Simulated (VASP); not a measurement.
The system is GaBSb2.

```xyz
8
Lattice="3.9335 0.0000 0.0000 0.0000 7.8669 0.0000 0.0000 0.0000 5.5628" Properties=species:S:1:pos:R:3 pbc="T T T"
B     0.0000    4.9168    0.0000
B     1.9667    2.9501    2.7814
Sb    1.9667    4.9168    4.1721
Sb    0.0000    2.9501    1.3907
Sb    1.9667    0.9834    4.1721
Sb    0.0000    6.8836    1.3907
Ga    0.0000    0.9834    0.0000
Ga    1.9667    6.8836    2.7814
```

```yaml
Program: VASP 6.6.1
Task: relaxation of cell and atoms
Functional: PBE
Potentials_or_basis: VASP PAW PBE potentials, release 64 (B, Sb, Ga_d)
Cutoff: 500 eV
k_mesh: 6 × 4 × 4
Occupations: fermi-dirac, width 0.02 eV
Spin: no spin polarisation
```

At the start: pressure 10.9 GPa; volume 21.52 Å³/atom.

Problem. Where does the relaxation end?

Solution. Over 24 steps the energy falls by 278.9 meV/atom and the volume is 23.57 Å³/atom (+9.5 %); space group Pmn2_1 (No. 31, to 0.1 Å) before and after.

Step by step:
```tsv
step	energy change (eV)	largest force (eV/Å)	pressure (GPa)	volume (Å³)
1	0.0000	3.3336	10.92	172.14
2	-1.4684	0.9817	-5.16	211.32
3	-1.5872	1.3856	-2.89	201.28
4	-1.9682	0.6499	-1.26	194.01
5	-2.0714	1.0493	0.68	188.01
6	-2.1891	0.4555	0.39	187.82
7	-2.1984	0.3285	0.35	187.73
8	-2.2214	0.1840	-0.31	189.36
9	-2.2224	0.1412	-0.21	189.08
10	-2.2269	0.0945	0.05	188.31
11	-2.2275	0.0861	0.18	187.92
12	-2.2295	0.0580	-0.02	188.54
13	-2.2297	0.0670	-0.14	188.90
14	-2.2307	0.0254	-0.03	188.68
15	-2.2307	0.0245	-0.04	188.69
16	-2.2309	0.0144	0.04	188.47
17	-2.2309	0.0144	0.03	188.48
18	-2.2309	0.0112	0.00	188.59
19	-2.2309	0.0121	-0.01	188.61
20	-2.2310	0.0090	0.01	188.58
21	-2.2310	0.0076	0.01	188.56
22	-2.2310	0.0134	0.03	188.52
23	-2.2310	0.0098	0.01	188.54
24	-2.2310	0.0048	0.00	188.56
```

Final structure:
```xyz
8
Lattice="4.0266 0.0000 0.0000 0.0000 8.1813 0.0000 0.0000 0.0000 5.7238" Properties=species:S:1:pos:R:3 pbc="T T T"
B     0.0000    4.9540    0.0301
B     2.0133    3.2272    2.8920
Sb    2.0133    4.9175    4.4753
Sb    0.0000    3.2638    1.6134
Sb    2.0133    1.2499    4.0741
Sb    0.0000    6.9313    1.2121
Ga    0.0000    1.1254    0.0063
Ga    2.0133    7.0558    2.8682
```

Run time: the PBE cell relaxation behind this (8 atoms in its input) took 39 min of wall time on one MPI rank of Intel Xeon Platinum 8259CL (Skylake/Cascade Lake). Launch command: `mpirun -np 1 vasp_std > vasp.out`. The host was shared, so the time is rough.
